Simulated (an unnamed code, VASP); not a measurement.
## One calculation of SnW, two programs

```xyz
4
Lattice="0.0000 3.5533 3.5533 3.5533 0.0000 3.5533 3.5533 3.5533 0.0000" Properties=species:S:1:pos:R:3 pbc="T T T"
Sn    3.5533    3.5533    3.5533
Sn    5.3299    5.3299    5.3299
W     0.0000    0.0000    0.0000
W     1.7766    1.7766    1.7766
```

Alike in both runs: task relaxation of cell and atoms; functional PBE; k mesh 4 × 4 × 4; occupations gaussian, width 0.1 eV; no spin polarisation.

|  | VASP | unnamed code |
| --- | --- | --- |
| version | VASP 6.6.1 | unnamed code |
| potentials or method | VASP PAW PBE potentials, release 64 (Sn_d, W_sv) | scalar-relativistic, plane waves, PAW |
| plane-wave cutoff (eV) | 600 | 420 |
| valence electrons in the cell | 56 | 56 |

```csv
,VASP,unnamed code,unnamed code less VASP
"gap on the k mesh at the Fermi level, each at its own relaxed structure (eV)",0.58,0.57,-0.002
relaxed volume (Å³/atom),19.27,19.31,+0.036
relaxed length of the cell vector where the two differ most in proportion (Å),4.777,4.780,+0.0030
```

Neither program's run includes spin-orbit coupling.
